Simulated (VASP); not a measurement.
# CuI (F-43m) in VASP: single point with PBE+D3(BJ)

Aim: the single point of CuI with PBE+D3(BJ).

All numbers are computed with VASP 6.6.1; they aren't measurements. Logs are shortened: lines on timing, memory, paths and dates and some standing lists are left out, and cuts for length are marked.

## Step 1: The cell of the first run

It takes space group F-43m (No. 216, cubic). Conventional cell: a = 6.063 Å, b = 6.063 Å, c = 6.063 Å, α = 90.00°, β = 90.00°, γ = 90.00°. Cu (site symmetry -43m) has 4 I at 2.63 Å within 3.5 Å. I (site symmetry -43m) has 4 Cu at 2.63 Å within 3.5 Å.

## Step 2: Single point, PBE+D3(BJ)

The input, POSCAR:

```
CuI
1.0
    0.0000000000      3.0315000000      3.0315000000
    3.0315000000      0.0000000000      3.0315000000
    3.0315000000      3.0315000000      0.0000000000
Cu I
1 1
Direct
    0.2500000000      0.2500000000      0.2500000000
    0.0000000000      0.0000000000      0.0000000000
```

The input, INCAR.step1:

```
SYSTEM = CuI
ALGO = Normal
EDIFF = 1E-6
ENCUT = 520
GGA = PE
GGA_COMPAT = .False.
ISIF = 2
ISMEAR = 0
IVDW = 12
LASPH = .True.
LCHARG = .True.
LMAXMIX = 4
LORBIT = 11
LREAL = .False.
LWAVE = .False.
NBANDS = 16
NEDOS = 2001
NELM = 120
PREC = Accurate
SIGMA = 0.01
```

The input, KPOINTS.step1:

```
k-points
0
Gamma
  7 7 7
  0 0 0
```

The input, INCAR.step2:

```
SYSTEM = CuI
ALGO = Normal
EDIFF = 1E-6
ENCUT = 520
GGA = PE
GGA_COMPAT = .False.
ICHARG = 11
ISIF = 2
ISMEAR = -5
IVDW = 12
LASPH = .True.
LCHARG = .False.
LMAXMIX = 4
LORBIT = 10
LREAL = .False.
LWAVE = .False.
NBANDS = 16
NEDOS = 2001
NELM = 120
PREC = Accurate
SIGMA = 0.01
```

The input, KPOINTS.step2:

```
k-points
0
Gamma
  11 11 11
  0 0 0
```

Potentials or basis: VASP PAW PBE potentials, release 64 (Cu, I).

The run is started by

```bash
$ cat potpaw_PBE.64/Cu/POTCAR potpaw_PBE.64/I/POTCAR > POTCAR
$ cp INCAR.step1 INCAR
$ cp KPOINTS.step1 KPOINTS
$ mpirun -np 1 vasp_std > vasp.out
$ cp INCAR.step2 INCAR
$ cp KPOINTS.step2 KPOINTS
$ mpirun -np 1 vasp_std > vasp.out
```

OUTCAR:

```text
SYSTEM = CuI
   EDIFF = 1E-6
   ENCUT = 520
   GGA = PE
   ICHARG = 11
   ISIF = 2
   ISMEAR = -5
   IVDW = 12
   LASPH = .True.
   LORBIT = 10
   LREAL = .False.
   NELM = 120
   PREC = Accurate
 IVDW          = 12

 ion  position               nearest neighbor table
   1  0.250  0.250  0.250-   2 2.63   2 2.63   2 2.63   2 2.63
   2  0.000  0.000  0.000-   1 2.63   1 2.63   1 2.63   1 2.63

  LATTYP: Found a face centered cubic cell.
 ALAT       =     6.0630000000

  Lattice vectors:

 A1 = (   0.0000000000,   3.0315000000,   3.0315000000)
 A2 = (   3.0315000000,   0.0000000000,   3.0315000000)
 A3 = (   3.0315000000,   3.0315000000,   0.0000000000)

Analysis of symmetry for initial positions (statically):
=====================================================================
 Subroutine PRICEL returns:
 Original cell was already a primitive cell.

 Routine SETGRP: Setting up the symmetry group for a
 face centered cubic supercell.

 Subroutine GETGRP returns: Found 24 space group operations
 (whereof 24 operations were pure point group operations)
 out of a pool of 48 trial point group operations.

The static configuration has the point symmetry T_d .

Analysis of symmetry for dynamics (positions and initial velocities):
=====================================================================
 Subroutine PRICEL returns:
 Original cell was already a primitive cell.

 Routine SETGRP: Setting up the symmetry group for a
 face centered cubic supercell.

 Subroutine GETGRP returns: Found 24 space group operations
 (whereof 24 operations were pure point group operations)
 out of a pool of 48 trial point group operations.

The dynamic configuration has the point symmetry T_d .

 Subroutine INISYM returns: Found 24 space group operations
 (whereof 24 operations are pure point group operations),
 and found     1 'primitive' translations

----------------------------------------------------------------------------------------

                                     Primitive cell

  volume of cell :      55.7189

  direct lattice vectors                    reciprocal lattice vectors
     0.000000000  3.031500000  3.031500000    -0.164934851  0.164934851  0.164934851
     3.031500000  0.000000000  3.031500000     0.164934851 -0.164934851  0.164934851
     3.031500000  3.031500000  0.000000000     0.164934851  0.164934851 -0.164934851

  length of vectors
     4.287188414  4.287188414  4.287188414     0.285675541  0.285675541  0.285675541

  position of ions in fractional coordinates (direct lattice)
     0.250000000  0.250000000  0.250000000
     0.000000000  0.000000000  0.000000000

  ion indices of the primitive-cell ions
   primitive index   ion index
                 1           1
                 2           2

----------------------------------------------------------------------------------------

 KPOINTS: k-points

Automatic generation of k-mesh.
 Grid dimensions read from file:
 generate k-points for:   11   11   11

 Generating k-lattice:

  Cartesian coordinates                     Fractional coordinates (reciprocal lattice)
    -0.014994077  0.014994077  0.014994077     0.090909091  0.000000000  0.000000000
     0.014994077 -0.014994077  0.014994077     0.000000000  0.090909091  0.000000000
     0.014994077  0.014994077 -0.014994077     0.000000000  0.000000000  0.090909091

  Length of vectors
     0.025970504  0.025970504  0.025970504

  Shift w.r.t. Gamma in fractional coordinates (k-lattice)
     0.000000000  0.000000000  0.000000000

 TETIRR: Found    201 inequivalent tetrahedra from     7986

 Subroutine IBZKPT returns following result:
 ===========================================

 Found     56 irreducible k-points:

 Following reciprocal coordinates:
            Coordinates               Weight
  0.000000  0.000000  0.000000      1.000000
  0.090909  0.000000  0.000000      8.000000
  0.181818  0.000000  0.000000      8.000000
  0.272727  0.000000  0.000000      8.000000
  0.363636  0.000000  0.000000      8.000000
  0.454545  0.000000  0.000000      8.000000
[... 16 lines left out ...]
 -0.272727  0.181818  0.000000     24.000000
 -0.181818  0.181818  0.000000     12.000000
 [... further k-points ...]
   k-points           NKPTS =     56   k-points in BZ     NKDIM =     56   number of bands    NBANDS=     16
   number of dos      NEDOS =   2001   number of ions     NIONS =      2
   total plane-waves  NPLWV =  32768
   dimension x,y,z NGX =    32 NGY =   32 NGZ =   32
   dimension x,y,z NGXF=    64 NGYF=   64 NGZF=   64
   ions per type =               1   1
   NGX,Y,Z   is equivalent  to a cutoff of  12.41, 12.41, 12.41 a.u.
   NGXF,Y,Z  is equivalent  to a cutoff of  24.82, 24.82, 24.82 a.u.
 SYSTEM =  CuI
   PREC   = accura    normal or accurate (medium, high low for compatibility)
   ISTART =      0    job   : 0-new  1-cont  2-samecut
   ICHARG =     11    charge: 1-file 2-atom 10-const
   ISPIN  =      1    spin polarized calculation?
   LNONCOLLINEAR =      F non collinear calculations
   LSORBIT =      F    spin-orbit coupling
   LASPH  =      T    aspherical Exc in radial PAW
   ENCUT  =  520.0 eV  38.22 Ry    6.18 a.u.   7.97  7.97  7.97*2*pi/ulx,y,z
   NELM   =    120;   NELMIN=  2; NELMDL=  0     # of ELM steps
   EDIFF  = 0.1E-05   stopping-criterion for ELM
   LREAL  =      F    real-space projection
   EDIFFG = 0.1E-04   stopping-criterion for IOM
   NSW    =      0    number of steps for IOM
   IBRION =     -1    ionic relax: 0-MD 1-quasi-New 2-CG
   NFREE  =      0    steps in history (QN), initial steepest desc. (CG)
   ISIF   =      2    stress and relaxation
   ISYM   =      2    0-nonsym 1-usesym 2-fastsym
   POTIM  = 0.5000    time-step for ionic-motion
   TEBEG  =    0.0;   TEEND  =   0.0 temperature during run
   PSTRESS=    0.0 pullay stress
   NELECT =      18.0000    total number of electrons
   NUPDOWN=      -1.0000    fix difference up-down
   EMIN   =  10.00;   EMAX   =-10.00  energy-range for DOS
   EFERMI =   0.00;   METHOD = LEGACY
   ISMEAR =    -5;   SIGMA  =   0.01  broadening in eV -4-tet -1-fermi 0-gaus
   EFERMI_NEDOS =   21; number of points for ismear=-14 and -15
   IALGO  =     38    algorithm
   IMIX   =      4    mixing-type and parameters
     AMIX     =   0.40;   BMIX     =  1.00
     AMIX_MAG =   1.60;   BMIX_MAG =  1.00
  volume/ion in A,a.u.               =      27.86       188.00
  Fermi-wavevector in a.u.,A,eV,Ry     =   1.123306  2.122741 17.168055  1.261816
  Thomas-Fermi vector in A             =   2.259971
   LORBIT       =     10    0 simple, 1 ext, 2 COOP (PROOUT), +10 PAW based schemes
   GGA     = PE    functional components
   LHFCALC =     F    Hartree Fock is set to
   AEXX    =    0.0000 exact exchange contribution
   IVDW    =    12    specifies the selected vdW correction
   LEPSILON=     F    determine dielectric tensor
   LRPA    =     F    only Hartree local field effects (RPA)
 non-spin polarized calculation
 Fermi weights with tetrahedron method with Bloechl corrections
  energy-cutoff  :      520.00
  volume of cell :       55.72
 maximum number of plane-waves:      1515

 number of electron      18.0000014 magnetization

 Free energy of the ion-electron system (eV)
  ---------------------------------------------------
  ext. energy  EPLUGINS =         0.00000000
  ---------------------------------------------------
  free energy    TOTEN  =        -5.56219106 eV

  energy without entropy =       -5.56219106  energy(sigma->0) =       -5.56219106

 E-fermi :   4.4327     XC(G=0):  -8.9367

 val. band max:        4.4306187607   @ k =   0.0000   0.0000   0.0000
 cond. band min:       5.5739717081   @ k =   0.0000   0.0000   0.0000
 fundamental gap:      1.1433529473
 Fermi energy:         4.4326556178

 k-point     1 :       0.0000    0.0000    0.0000
  band No.  band energies     occupation
      1      -9.5792      2.00000
      2       0.7922      2.00000
      3       0.7922      2.00000
      4       0.7922      2.00000
      5       2.5798      2.00000
      6       2.5798      2.00000
[... 8 lines left out ...]
     15      14.0078      0.00000
     16      14.0078      0.00000

 k-point     2 :       0.0909    0.0000    0.0000
  band No.  band energies     occupation
      1      -9.5403      2.00000
      2       0.6318      2.00000
      3       0.7954      2.00000
      4       0.7954      2.00000
      5       2.5762      2.00000
      6       2.5762      2.00000
[... 8 lines left out ...]
     15      13.5560      0.00000
     16      13.5560      0.00000

 k-point     3 :       0.1818    0.0000    0.0000
  band No.  band energies     occupation
      1      -9.4323      2.00000
      2       0.2047      2.00000
      3       0.8028      2.00000
      4       0.8028      2.00000
      5       2.5703      2.00000
      6       2.5703      2.00000
[... 8 lines left out ...]
     15      13.1310      0.00000
     16      13.5781      0.00000

 k-point     4 :       0.2727    0.0000    0.0000
  band No.  band energies     occupation
      1      -9.2821      2.00000
      2      -0.3414      2.00000
      3       0.8100      2.00000
      4       0.8100      2.00000
      5       2.5726      2.00000
      6       2.5726      2.00000
[... 8 lines left out ...]
     15      13.2378      0.00000
     16      13.2626      0.00000
[... 324 lines left out ...]
 k-point    22 :      -0.3636    0.1818    0.0000
  band No.  band energies     occupation
      1      -8.9909      2.00000
      2      -0.8678      2.00000
      3       0.3496      2.00000
      4       0.8169      2.00000
      5       2.5562      2.00000
      6       2.5670      2.00000
[... 8 lines left out ...]
     15      13.9851      0.00000
     16      15.2949      0.00000

 k-point    23 :      -0.2727    0.1818    0.0000
  band No.  band energies     occupation
      1      -9.0950      2.00000
      2      -0.6131      2.00000
      3       0.4113      2.00000
      4       0.8355      2.00000
      5       2.5401      2.00000
      6       2.6008      2.00000
[... 8 lines left out ...]
     15      14.6956      0.00000
     16      15.8482      0.00000

 k-point    24 :      -0.1818    0.1818    0.0000
  band No.  band energies     occupation
      1      -9.2317      2.00000
      2      -0.3008      2.00000
      3       0.5635      2.00000
      4       0.8389      2.00000
      5       2.5341      2.00000
      6       2.6026      2.00000
[... 8 lines left out ...]
     15      14.2074      0.00000
     16      15.2489      0.00000

 [... further k-points ...]

------------------------ aborting loop because EDIFF is reached ----------------------------------------

 Edisp (eV)   -0.68425

 E8    (eV) :    -0.2999

  FORCE on cell =-STRESS in cart. coord.  units (eV):
  Direction    XX          YY          ZZ          XY          YZ          ZX
  --------------------------------------------------------------------------------------
  -------------------------------------------------------------------------------------
  Total      -0.68852    -0.68852    -0.68852     0.00000     0.00000     0.00000
  in kB     -19.79803   -19.79803   -19.79803     0.00000     0.00000     0.00000
  external pressure =      -19.80 kB  Pullay stress =        0.00 kB

 VOLUME and BASIS-vectors are now :
 -----------------------------------------------------------------------------
  energy-cutoff  :      520.00
  volume of cell :       55.72
      direct lattice vectors                 reciprocal lattice vectors
     0.000000000  3.031500000  3.031500000    -0.164934851  0.164934851  0.164934851
     3.031500000  0.000000000  3.031500000     0.164934851 -0.164934851  0.164934851
     3.031500000  3.031500000  0.000000000     0.164934851  0.164934851 -0.164934851

 POSITION                                       TOTAL-FORCE (eV/Angst)
 -----------------------------------------------------------------------------------
      1.51575      1.51575      1.51575         0.000000      0.000000     -0.000000
      0.00000      0.00000      0.00000        -0.000000     -0.000000      0.000000
 -----------------------------------------------------------------------------------
    total drift:                               -0.000001     -0.000001     -0.000001

  FREE ENERGIE OF THE ION-ELECTRON SYSTEM (eV)
  ---------------------------------------------------
  free  energy   TOTEN  =        -6.2464394685 eV

  energy  without entropy=       -6.2464394685  energy(sigma->0) =       -6.24643947

 total charge

# of ion       s       p       d       tot
------------------------------------------
    1        0.327   0.261   9.333   9.921
    2        1.493   2.761   0.053   4.307
--------------------------------------------------
tot          1.820   3.021   9.387  14.228
```

It took 69 s on 1 thread of Intel Xeon 8259CL, shared host; peak memory 0.21 GiB.

What came out:

```yaml
Valence_electrons_inside_the_program's_atomic_spheres: Cu 9.92; I 4.31
Dispersion_energy_per_atom: -0.342 eV
```

Caveat: spin-orbit coupling is left out, which moves the levels of the heavy elements.
